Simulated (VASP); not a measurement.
Set up this calculation in VASP 6.6.1, as the native input.

| Item | Value |
| --- | --- |
| Task | single point |
| Functional | PBEsol |
| Potentials or basis | VASP PAW PBE potentials, release 64 (Li_sv) |
| Cutoff | 520 eV |
| k mesh | 14 × 14 × 8 |
| Occupations | fermi-dirac, width 0.1 eV |
| Spin | no spin polarisation |
| Dipole correction | no |
| Further INCAR settings | ALGO = Normal; EDIFF = 1e-07; NBANDS = 10 |

The structure of Li lies in POSCAR:

```
Li
1.0
    3.0575567757      0.0000000000      0.0000000000
   -1.5287783879      2.6479218413      0.0000000000
    0.0000000000      0.0000000000      4.9984062956
Li
2
Direct
    0.3333333333      0.6666666667      0.2500000000
    0.6666666667      0.3333333333      0.7500000000
```

This isn't the form of Li at room conditions, which is bcc.

The input as run:

INCAR

```
SYSTEM = Li
ALGO     = Normal         ! electronic algorithm
EDIFF    = 1E-7           ! SCF threshold, eV
ENCUT    = 520            ! plane-wave cutoff, eV
GGA      = PS             ! functional
ISIF     = 2              ! what is computed and relaxed
ISMEAR   = -1             ! smearing method
LASPH    = .TRUE.         ! aspherical terms in the spheres
LCHARG   = .FALSE.        ! write CHGCAR
LREAL    = .FALSE.        ! projectors in reciprocal space
LWAVE    = .FALSE.        ! write WAVECAR
NBANDS   = 10             ! bands
NELM     = 60             ! most SCF steps
PREC     = Accurate       ! precision mode
SIGMA    = 0.1            ! smearing width, eV
```

KPOINTS

```
k-points
0
G
  14 14 8
  0 0 0
```

Potentials or basis: VASP PAW PBE potentials, release 64 (Li_sv).

Command:

```bash
$ cat potpaw_PBE.64/Li_sv/POTCAR > POTCAR
$ mpirun -np 1 vasp_std > vasp.out
```

It gave:

```json
{
  "Band gap on the k mesh": "zero (bands 3 and 4 overlap by 4.36 eV)"
}
```

It took 17 s on 1 thread of Intel Xeon 8481C (shared host), peak memory 0.17 GiB.
